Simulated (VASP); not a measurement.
SiNi3: single point with PBE

The system is SiNi3.

```
CELL_PARAMETERS angstrom
3.54200 0.00000 0.00000
0.00000 3.54200 0.00000
0.00000 0.00000 3.54200
ATOMIC_POSITIONS crystal
Ni 0.50000 0.50000 0.00000
Ni 0.50000 0.00000 0.50000
Ni 0.00000 0.50000 0.50000
Si 0.00000 0.00000 0.00000
```

```
Program             : VASP 6.6.1
Task                : single point
Functional          : PBE
Potentials or basis : VASP PAW PBE potentials, release 64 (Ni_sv_GW, Si)
Cutoff              : 690 eV
k mesh              : 8 × 8 × 8
Occupations         : gaussian, width 0.021 eV
Spin                : collinear spin, ferromagnetic start
Starting moments    : [1.0, 1.0, 1.0, 0.0] μB
```

| Property | Result |
| --- | --- |
| Pressure | -6.8 GPa |
| Band gap on the k mesh | zero (filled and empty bands overlap) |
| Net moment | 0.00 μB per cell |
| Valence electrons inside the program's atomic spheres | Ni 16.40; Si 1.53 |

Levels at points of the mesh, in eV from the Fermi level:
Spin up:
| k point | band 25 | band 26 | band 27 | band 28 | band 29 | band 30 | band 31 | band 32 | band 33 | band 34 |
| --- | --- | --- | --- | --- | --- | --- | --- | --- | --- | --- |
| (0.00, 0.00, 0.00) | -0.92 | -0.61 | -0.61 | -0.29 | 0.02 | 0.02 | 0.02 | 4.50 | 6.14 | 6.14 |
| (0.50, 0.00, 0.00) | -1.27 | -1.26 | -1.11 | -0.55 | 0.02 | 3.46 | 3.46 | 4.88 | 5.13 | 5.13 |
| (0.50, 0.50, 0.00) | -1.39 | -1.39 | -1.07 | -0.99 | -0.92 | 0.61 | 0.61 | 5.38 | 6.12 | 7.50 |
| (0.50, 0.50, 0.50) | -1.40 | -1.20 | -1.20 | -0.43 | -0.21 | -0.21 | -0.21 | 1.07 | 3.84 | 3.84 |
Spin down:
| k point | band 26 | band 27 | band 28 | band 29 | band 30 | band 31 | band 32 | band 33 |
| --- | --- | --- | --- | --- | --- | --- | --- | --- |
| (0.00, 0.00, 0.00) | -0.61 | -0.61 | -0.29 | 0.02 | 0.02 | 0.02 | 4.50 | 6.14 |
| (0.50, 0.00, 0.00) | -1.26 | -1.11 | -0.55 | 0.02 | 3.46 | 3.46 | 4.88 | 5.13 |
| (0.50, 0.50, 0.00) | -1.39 | -1.07 | -0.98 | -0.92 | 0.61 | 0.61 | 5.38 | 6.12 |
| (0.50, 0.50, 0.50) | -1.20 | -1.20 | -0.43 | -0.21 | -0.21 | -0.21 | 1.07 | 3.84 |

Run time: 8.3 min on 1 thread of AMD EPYC 7R43 64-Core Processor (Zen 3), on a shared host, peak memory 0.26 GiB.

Caveat: the cell stands under tension; the moments typed at the start vanished in this run.
